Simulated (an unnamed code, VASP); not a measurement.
# Two plane-wave programs on MnAs

```
Mn As
1.0
     0.00000    2.47606    2.47606
     2.47606    0.00000    2.47606
     2.47606    2.47606    0.00000
Mn As
1 1
Cartesian
  0.0000 0.0000 0.0000
  3.7141 3.7141 3.7141
```

Alike in both runs: task relaxation of cell and atoms; functional PBE; k mesh 6 × 6 × 6; occupations gaussian, width 0.1 eV; collinear spin.

```csv
,VASP,unnamed code
version,VASP 6.6.1,unnamed code
potentials or method,"VASP PAW PBE potentials, release 64 (Mn_pv, As), cutoff 500 eV","scalar-relativistic, plane waves, PAW"
valence electrons in the cell,18,30
```

|  | VASP | unnamed code | unnamed code less VASP |
| --- | --- | --- | --- |
| gap on the k mesh at the Fermi level, each at its own relaxed structure (eV) | none | none | - |
| net moment per atom (μB) | 0.00 | 1.91 | +1.910 |
| size of the moment on the site where the two differ most (μB) | 0.00 | 3.59 | +3.595 |
| relaxed volume (Å³/atom) | 18.72 | 22.91 | +4.199 |
| relaxed length of the cell vector where the two differ most in proportion (Å) | 3.755 | 4.017 | +0.2621 |

The net moments are unlike, so the other rows may belong to different states. Site moments also hang on the region over which each program counts them. A gap of «none» marks a metal or a gap that the smearing closes. VASP's potentials hold 18 valence electrons a cell and the unnamed code's 30, so a difference there can come from the potentials and not from the codes. The unnamed code's warnings: cell relax basis refresh.

The k mesh is coarse, so the values compare programs but aren't converged. Noted on VASP's run: the volume moved by over 15 %.

Cost of the runs:

|  | VASP | unnamed code |
| --- | --- | --- |
| wall time | not given | 32 s |
| run on | 1 core | 1 thread |
| processor | Intel Xeon Platinum 8559C (Emerald Rapids) | Arm Neoverse V2 |
| launch command | `mpirun -np 1 vasp_std > vasp.out` | `dft run input.yaml --threads 1 --pin off --max-ram 2560MiB --backend cpu --events-out ev --progress --plain --runs-dir out` |

Each run was timed once on a host shared with other jobs, which can slow it. The unnamed code's time covers its whole relaxation, of 10 steps. The unnamed code was a development build.
